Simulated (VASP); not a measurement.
# TmI4 (Pm-3m) in VASP: relaxation of cell and atoms with PBE

Aim: the relaxation of cell and atoms of TmI4 with PBE.

Program: VASP 6.6.1. These are calculated values, not measurements. Logs are shortened: lines on timing, memory, paths and dates and some standing lists are left out, and cuts for length are marked.

## 1. The cell of the first run

Symmetry: Pm-3m, No. 221, cubic system. The conventional cell has a = 6.257 Å, b = 6.257 Å, c = 6.257 Å, α = 90.00°, β = 90.00°, γ = 90.00°. Within 5.8 Å of Tm (site symmetry m-3m) lie 20 I at 4.42 to 5.42 Å. Within 4.1 Å of I (site symmetry 4/mmm) lie 2 I at 3.13 Å. I (site symmetry m-3m) has 6 I at 3.13 Å within 4.1 Å.

The cell was generated, and may not be a known phase.

## 2. Relaxation of cell and atoms, PBE

INCAR reads:

```
SYSTEM = TmI4
ALGO = Normal
EDIFF = 1E-7
EDIFFG = -0.08
ENCUT = 500
GGA = PE
GGA_COMPAT = .FALSE.
IBRION = 2
ISIF = 3
ISMEAR = 0
LASPH = .TRUE.
LCHARG = .FALSE.
LMAXMIX = 6
LREAL = .FALSE.
LWAVE = .FALSE.
NELM = 200
NELMIN = 4
NSW = 36
PREC = Accurate
SIGMA = 0.2
```

KPOINTS reads:

```
k-points
0
G
  3 3 3
  0 0 0
```

POSCAR reads:

```
TmI4
1.0
    6.2566419500      0.0000000000      0.0000000000
    0.0000000000      6.2566419500      0.0000000000
    0.0000000000      0.0000000000      6.2566419500
Tm I
1 4
Direct
    0.5000000000      0.5000000000      0.5000000000
    0.5000000000      0.0000000000      0.0000000000
    0.0000000000      0.5000000000      0.0000000000
    0.0000000000      0.0000000000      0.5000000000
    0.0000000000      0.0000000000      0.0000000000
```

Potentials or basis: VASP PAW PBE potentials, release 64 (Tm_3, I), 4f in core.

Launch:

```sh
$ cat potpaw_PBE.64/Tm_3/POTCAR potpaw_PBE.64/I/POTCAR > POTCAR
$ mpirun -np 1 vasp_std > vasp.out
```

OUTCAR:

```text
SYSTEM = TmI4
   EDIFF = 1E-7
   EDIFFG = -0.08
   ENCUT = 500
   GGA = PE
   IBRION = 2
   ISIF = 3
   ISMEAR = 0
   LASPH = .TRUE.
   LREAL = .FALSE.
   NELM = 200
   NELMIN = 4
   NSW = 36
   PREC = Accurate

 ion  position               nearest neighbor table
   1  0.500  0.500  0.500-
   2  0.500  0.000  0.000-   5 3.13   5 3.13
   3  0.000  0.500  0.000-   5 3.13   5 3.13
   4  0.000  0.000  0.500-   5 3.13   5 3.13
   5  0.000  0.000  0.000-   2 3.13   3 3.13   4 3.13   4 3.13   3 3.13   2 3.13

  LATTYP: Found a simple cubic cell.
 ALAT       =     6.2566419500

  Lattice vectors:

 A1 = (   6.2566419500,   0.0000000000,   0.0000000000)
 A2 = (   0.0000000000,   6.2566419500,   0.0000000000)
 A3 = (   0.0000000000,   0.0000000000,   6.2566419500)

Analysis of symmetry for initial positions (statically):
=====================================================================
 Subroutine PRICEL returns:
 Original cell was already a primitive cell.

 Routine SETGRP: Setting up the symmetry group for a
 simple cubic supercell.

 Subroutine GETGRP returns: Found 48 space group operations
 (whereof 48 operations were pure point group operations)
 out of a pool of 48 trial point group operations.

The static configuration has the point symmetry O_h .

Analysis of symmetry for dynamics (positions and initial velocities):
=====================================================================
 Subroutine PRICEL returns:
 Original cell was already a primitive cell.

 Routine SETGRP: Setting up the symmetry group for a
 simple cubic supercell.

 Subroutine GETGRP returns: Found 48 space group operations
 (whereof 48 operations were pure point group operations)
 out of a pool of 48 trial point group operations.

The dynamic configuration has the point symmetry O_h .

 Subroutine INISYM returns: Found 48 space group operations
 (whereof 48 operations are pure point group operations),
 and found     1 'primitive' translations

----------------------------------------------------------------------------------------

                                     Primitive cell

  volume of cell :     244.9198

  direct lattice vectors                    reciprocal lattice vectors
     6.256641950  0.000000000  0.000000000     0.159830147  0.000000000  0.000000000
     0.000000000  6.256641950  0.000000000     0.000000000  0.159830147  0.000000000
     0.000000000  0.000000000  6.256641950     0.000000000  0.000000000  0.159830147

  length of vectors
     6.256641950  6.256641950  6.256641950     0.159830147  0.159830147  0.159830147

  position of ions in fractional coordinates (direct lattice)
     0.500000000  0.500000000  0.500000000
     0.500000000  0.000000000  0.000000000
     0.000000000  0.500000000  0.000000000
     0.000000000  0.000000000  0.500000000
     0.000000000  0.000000000  0.000000000

  ion indices of the primitive-cell ions
   primitive index   ion index
                 1           1
                 2           2
                 3           3
                 4           4
                 5           5

----------------------------------------------------------------------------------------

 KPOINTS: k-points

Automatic generation of k-mesh.
 Grid dimensions read from file:
 generate k-points for:    3    3    3

 Generating k-lattice:

  Cartesian coordinates                     Fractional coordinates (reciprocal lattice)
     0.053276716  0.000000000  0.000000000     0.333333333  0.000000000  0.000000000
     0.000000000  0.053276716  0.000000000     0.000000000  0.333333333  0.000000000
     0.000000000  0.000000000  0.053276716     0.000000000  0.000000000  0.333333333

  Length of vectors
     0.053276716  0.053276716  0.053276716

  Shift w.r.t. Gamma in fractional coordinates (k-lattice)
     0.000000000  0.000000000  0.000000000

 Subroutine IBZKPT returns following result:
 ===========================================

 Found      4 irreducible k-points:

 Following reciprocal coordinates:
            Coordinates               Weight
  0.000000  0.000000  0.000000      1.000000
  0.333333  0.000000  0.000000      6.000000
  0.333333  0.333333  0.000000     12.000000
  0.333333  0.333333  0.333333      8.000000
   k-points           NKPTS =      4   k-points in BZ     NKDIM =      4   number of bands    NBANDS=     22
   number of dos      NEDOS =    301   number of ions     NIONS =      5
   total plane-waves  NPLWV = 110592
   dimension x,y,z NGX =    48 NGY =   48 NGZ =   48
   dimension x,y,z NGXF=    96 NGYF=   96 NGZF=   96
   ions per type =               1   4
   NGX,Y,Z   is equivalent  to a cutoff of  12.75, 12.75, 12.75 a.u.
   NGXF,Y,Z  is equivalent  to a cutoff of  25.51, 25.51, 25.51 a.u.
 SYSTEM =  TmI4
   PREC   = accura    normal or accurate (medium, high low for compatibility)
   ISTART =      0    job   : 0-new  1-cont  2-samecut
   ICHARG =      2    charge: 1-file 2-atom 10-const
   ISPIN  =      1    spin polarized calculation?
   LNONCOLLINEAR =      F non collinear calculations
   LSORBIT =      F    spin-orbit coupling
   LASPH  =      T    aspherical Exc in radial PAW
   ENCUT  =  500.0 eV  36.75 Ry    6.06 a.u.  11.41 11.41 11.41*2*pi/ulx,y,z
   NELM   =    200;   NELMIN=  4; NELMDL= -5     # of ELM steps
   EDIFF  = 0.1E-06   stopping-criterion for ELM
   LREAL  =      F    real-space projection
   EDIFFG = -.8E-01   stopping-criterion for IOM
   NSW    =     36    number of steps for IOM
   IBRION =      2    ionic relax: 0-MD 1-quasi-New 2-CG
   NFREE  =      1    steps in history (QN), initial steepest desc. (CG)
   ISIF   =      3    stress and relaxation
   ISYM   =      2    0-nonsym 1-usesym 2-fastsym
   POTIM  = 0.5000    time-step for ionic-motion
   TEBEG  =    0.0;   TEEND  =   0.0 temperature during run
   PSTRESS=    0.0 pullay stress
   NELECT =      37.0000    total number of electrons
   NUPDOWN=      -1.0000    fix difference up-down
   EMIN   =  10.00;   EMAX   =-10.00  energy-range for DOS
   EFERMI =   0.00;   METHOD = LEGACY
   ISMEAR =     0;   SIGMA  =   0.20  broadening in eV -4-tet -1-fermi 0-gaus
   EFERMI_NEDOS =   21; number of points for ismear=-14 and -15
   IALGO  =     38    algorithm
   IMIX   =      4    mixing-type and parameters
     AMIX     =   0.40;   BMIX     =  1.00
     AMIX_MAG =   1.60;   BMIX_MAG =  1.00
  volume/ion in A,a.u.               =      48.98       330.56
  Fermi-wavevector in a.u.,A,eV,Ry     =   0.871902  1.647655 10.343316  0.760212
  Thomas-Fermi vector in A             =   1.991075
   LORBIT       =      0    0 simple, 1 ext, 2 COOP (PROOUT), +10 PAW based schemes
   GGA     = PE    functional components
   LHFCALC =     F    Hartree Fock is set to
   AEXX    =    0.0000 exact exchange contribution
   IVDW    =     0    specifies the selected vdW correction
   LEPSILON=     F    determine dielectric tensor
   LRPA    =     F    only Hartree local field effects (RPA)
 conjugate gradient relaxation of ions
 non-spin polarized calculation
 Gauss-broadening in eV      SIGMA  =   0.20
  energy-cutoff  :      500.00
  volume of cell :      244.92
 maximum number of plane-waves:      6236
 NGX is ok and might be reduce to    48
   NGX = 23   NGY = 23   NGZ = 23

 number of electron      36.9999997 magnetization

 Free energy of the ion-electron system (eV)
  ---------------------------------------------------
  ext. energy  EPLUGINS =         0.00000000
  ---------------------------------------------------
  free energy    TOTEN  =        -8.64603602 eV

  energy without entropy =       -8.53960765  energy(sigma->0) =       -8.59282184

 E-fermi :   2.1434     XC(G=0):  -7.5795

 val. band max:        1.9257324572   @ k =   0.3333   0.3333   0.3333
 cond. band min:       2.1837815354   @ k =   0.3333   0.3333   0.0000
 fundamental gap:      0.2580490782
 Fermi energy:         2.1433900549

 k-point     1 :       0.0000    0.0000    0.0000
  band No.  band energies     occupation
      1     -26.7572      2.00000
      2     -26.7572      2.00000
      3     -26.7572      2.00000
      4     -11.5465      2.00000
      5      -9.8036      2.00000
      6      -9.8036      2.00000
[... 14 lines left out ...]
     21       2.7529      0.00002
     22       2.7529      0.00002

 k-point     2 :       0.3333    0.0000    0.0000
  band No.  band energies     occupation
      1     -26.7573      2.00000
      2     -26.7572      2.00000
      3     -26.7572      2.00000
      4     -11.4078      2.00000
      5      -9.9482      2.00000
      6      -9.8012      2.00000
[... 14 lines left out ...]
     21       2.9319      0.00000
     22       3.0223      0.00000

 k-point     3 :       0.3333    0.3333    0.0000
  band No.  band energies     occupation
      1     -26.7573      2.00000
      2     -26.7573      2.00000
      3     -26.7572      2.00000
      4     -11.2483      2.00000
      5      -9.9599      2.00000
      6      -9.9135      2.00000
[... 14 lines left out ...]
     21       2.9858      0.00000
     22       3.0178      0.00000

 k-point     4 :       0.3333    0.3333    0.3333
  band No.  band energies     occupation
      1     -26.7573      2.00000
      2     -26.7573      2.00000
      3     -26.7573      2.00000
      4     -11.0551      2.00000
      5      -9.9571      2.00000
      6      -9.9571      2.00000
[... 14 lines left out ...]
     21       2.8421      0.00000
     22       2.8421      0.00000

------------------------ aborting loop because EDIFF is reached ----------------------------------------

  FORCE on cell =-STRESS in cart. coord.  units (eV):
  Direction    XX          YY          ZZ          XY          YZ          ZX
  --------------------------------------------------------------------------------------
  -------------------------------------------------------------------------------------
  Total       -0.0859200     -0.0859200     -0.0859200     -0.0000000     -0.0000000      0.0000000
  in kB       -0.5620577     -0.5620577     -0.5620577     -0.0000000     -0.0000000      0.0000000
  external PRESSURE =      -0.5620577 kB  Pullay stress =       0.0000000 kB

 VOLUME and BASIS-vectors are now :
 -----------------------------------------------------------------------------
  energy-cutoff  :      500.00
  volume of cell :      244.92
      direct lattice vectors                 reciprocal lattice vectors
     6.256641950  0.000000000  0.000000000     0.159830147  0.000000000  0.000000000
     0.000000000  6.256641950  0.000000000     0.000000000  0.159830147  0.000000000
     0.000000000  0.000000000  6.256641950     0.000000000  0.000000000  0.159830147

 POSITION                                       TOTAL-FORCE (eV/Angst)
 -----------------------------------------------------------------------------------
      3.12832      3.12832      3.12832         0.000000      0.000000      0.000000
      3.12832      0.00000      0.00000         0.000000      0.000000      0.000000
      0.00000      3.12832      0.00000         0.000000      0.000000      0.000000
      0.00000      0.00000      3.12832         0.000000      0.000000      0.000000
      0.00000      0.00000      0.00000         0.000000      0.000000      0.000000
 -----------------------------------------------------------------------------------
    total drift:                                0.000000     -0.000000      0.000000

  FREE ENERGIE OF THE ION-ELECTRON SYSTEM (eV)
  ---------------------------------------------------
  free  energy   TOTEN  =        -8.6460360230 eV

  energy  without entropy=       -8.5396076486  energy(sigma->0) =       -8.59282184

 reached required accuracy - stopping structural energy minimisation
```

It took 29 s on 1 thread of Intel Xeon 6975P-C (Granite Rapids), shared host; peak memory 0.31 GiB.

What came out:

```
Free energy             : -8.6460 eV
Pressure after relaxing : -0.1 GPa
Band gap on the k mesh  : zero (an odd number of electrons rules out a gap without spin polarisation)
```

Final structure:
```
Tm I
1.0
     6.25664    0.00000    0.00000
     0.00000    6.25664    0.00000
     0.00000    0.00000    6.25664
Tm I
1 4
Direct
  0.50000 0.50000 0.50000
  0.50000 0.00000 0.00000
  0.00000 0.50000 0.00000
  0.00000 0.00000 0.50000
  0.00000 0.00000 0.00000
```

Levels at points of the mesh, in eV from the Fermi level:
```csv
k point,band 14,band 15,band 16,band 17,band 18,band 19,band 20,band 21
"(0.00, 0.00, 0.00)",-1.72,-1.72,-1.72,-1.13,0.49,0.49,0.61,0.61
```

Caveat: the relaxation stopped at its first step, so nothing moved; spin-orbit coupling is left out, which moves the levels of the heavy elements; the 4f electrons are frozen in the core, so they carry no moment and show no levels; an odd number of electrons without spin polarisation forces a metal; a magnetic or distorted state may lie lower; the run has no spin polarisation. Spin polarisation is off, so any magnetic state and its effect on volume and gap are missing.

The gap in the log of VASP goes by the Fermi energy; the results here count the filled bands.